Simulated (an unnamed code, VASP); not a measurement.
## Ca3Zr3N2: VASP beside the unnamed code

The input INCAR:

```
SYSTEM = Ca3Zr3N2
PREC     = Accurate       ! precision mode
ENCUT    = 600            ! plane-wave cutoff, eV
EDIFF    = 1E-7           ! SCF threshold, eV
ISMEAR   = 0              ! smearing method
SIGMA    = 0.2            ! smearing width, eV
LREAL    = .FALSE.        ! projectors in reciprocal space
LASPH    = .TRUE.         ! aspherical terms in the spheres
NELM     = 120            ! most SCF steps
ALGO     = Normal         ! electronic algorithm
ISIF     = 3              ! what is computed and relaxed
LWAVE    = .FALSE.        ! write WAVECAR
LCHARG   = .FALSE.        ! write CHGCAR
GGA      = PE             ! functional
IBRION   = 2              ! ionic algorithm
NSW      = 36             ! ionic steps
EDIFFG   = -0.08          ! ionic threshold
GGA_COMPAT= .FALSE.      
NELMIN   = 4
```

Contents of KPOINTS:

```
regular mesh
0
G
  5 5 2
  0 0 0
```

POSCAR

```
Ca3Zr3N2
1.0
    3.3000000000      0.0000000000      0.0000000000
    0.0000000000      3.3000000000      0.0000000000
    0.0000000000      0.0000000000     14.2000000000
Ca Zr N
3 3 2
Direct
    0.0000000000      0.0000000000      0.6690000000
    0.0000000000      0.0000000000      0.3310000000
    0.5000000000      0.5000000000      0.5000000000
    0.0000000000      0.0000000000      0.0000000000
    0.5000000000      0.5000000000      0.8450000000
    0.5000000000      0.5000000000      0.1550000000
    0.0000000000      0.0000000000      0.1550000000
    0.0000000000      0.0000000000      0.8450000000
```

Input for the unnamed code:

```yaml
crystal:
  lattice:
    - [3.3, 0.0, 0.0]
    - [0.0, 3.3, 0.0]
    - [0.0, 0.0, 14.2]
  atoms:
    - { symbol: Ca, position: [0.0, 0.0, 0.669] }
    - { symbol: Ca, position: [0.0, 0.0, 0.331] }
    - { symbol: Ca, position: [0.5, 0.5, 0.5] }
    - { symbol: Zr, position: [0.0, 0.0, 0.0] }
    - { symbol: Zr, position: [0.5, 0.5, 0.845] }
    - { symbol: Zr, position: [0.5, 0.5, 0.155] }
    - { symbol: "N", position: [0.0, 0.0, 0.155] }
    - { symbol: "N", position: [0.0, 0.0, 0.845] }
basis:
  ecutwfc: 420
kpoints:
  mp_grid: { grid: [5, 5, 2] }
hamiltonian:
  xc: pbe
scf:
  occupations: { method: gaussian, width: 0.2 }
  lower_state_search: "off"
output:
  forces: true
  stress: true
  eigenvalues: true
relax:
  adjacent_minimum: "off"
  f_tol: 0.08
  max_steps: 16
  cell: { stress_tol: 0.8 }
```

Alike in both runs: task relaxation of cell and atoms; functional PBE; k mesh 5 × 5 × 2; occupations gaussian, width 0.2 eV; no spin polarisation.

|  | VASP | unnamed code |
| --- | --- | --- |
| version | VASP 6.6.1 | unnamed code |
| potentials or method | VASP PAW PBE potentials, release 64 (Ca_sv, Zr_sv, N) | scalar-relativistic, plane waves, PAW |
| plane-wave cutoff (eV) | 600 | 420 |
| valence electrons in the cell | 76 | 76 |

```tsv
	VASP	unnamed code	unnamed code less VASP
gap on the k mesh at the Fermi level, each at its own relaxed structure (eV)	none	none	-
relaxed volume (Å³/atom)	21.72	21.40	-0.321
relaxed length of the cell vector where the two differ most in proportion (Å)	16.104	15.938	-0.1652
```

A gap of «none» marks a metal or a gap that the smearing closes.

The k mesh is coarse, so the values compare programs but aren't converged.

How long it took:

- unnamed code: 62 s of wall time on 1 thread of an Intel Xeon at 2.7 GHz, started by `dft run input.yaml --threads 1 --pin off --max-ram 2560MiB --backend cpu --events-out ev --progress --plain --runs-dir out`.

Each time is that of a single run on a shared host, so it is rough. The unnamed code's time covers its whole relaxation, of 7 steps. The unnamed code was a development build.
